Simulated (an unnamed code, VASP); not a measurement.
**Zn5Se2S3: VASP beside the unnamed code**

```
Zn Se S
1.0
     0.02706   -4.00945    0.01216
     3.91775   -0.02706   -0.06567
    -2.20454    1.97528   13.83006
Zn Se S
5 2 3
Direct
  0.28785 0.88732 0.70577
  0.92126 0.42000 0.91792
  0.51907 0.06146 0.09204
  0.18183 0.68459 0.31377
  0.81880 0.22188 0.50295
  0.97619 0.89603 0.78790
  0.09034 0.09776 0.20887
  0.71850 0.62759 0.38920
  0.27237 0.32571 0.59137
  0.46379 0.52765 0.99020
```

Change from the starting cell: cell x1, atoms moved at random (sigma 0.15 Å) and cell strained at random (1.5 %), then relaxed without symmetry.

Alike in both runs: task relaxation of cell and atoms; functional PBE; k mesh 4 × 4 × 4; occupations gaussian, width 0.1 eV; no spin polarisation.

```csv
,VASP,unnamed code
version,VASP 6.6.1,unnamed code
potentials or method,"VASP PAW PBE potentials, release 64 (Zn, Se, S)","scalar-relativistic, plane waves, PAW"
plane-wave cutoff (eV),600,420
valence electrons in the cell,90,110
```

|  | VASP | unnamed code | unnamed code less VASP |
| --- | --- | --- | --- |
| gap on the k mesh at the Fermi level, each at its own relaxed structure (eV) | 1.55 | 1.56 | +0.010 |
| relaxed volume (Å³/atom) | 21.57 | 21.53 | -0.046 |
| relaxed length of the cell vector where the two differ most in proportion (Å) | 14.107 | 14.079 | -0.0275 |

VASP's potentials hold 90 valence electrons a cell and the unnamed code's 110, so a difference there can come from the potentials and not from the codes.

Run times:

- unnamed code: 97 s of wall time on 4 threads of an Arm Neoverse V2, started by `dft run input.yaml --threads 4 --pin off --max-ram 8192MiB --backend cpu --events-out ev --progress --plain --runs-dir out`.

Each run was timed once on a host shared with other jobs, which can slow it. The unnamed code's time covers its whole relaxation, of 6 steps. The unnamed code was a development build.
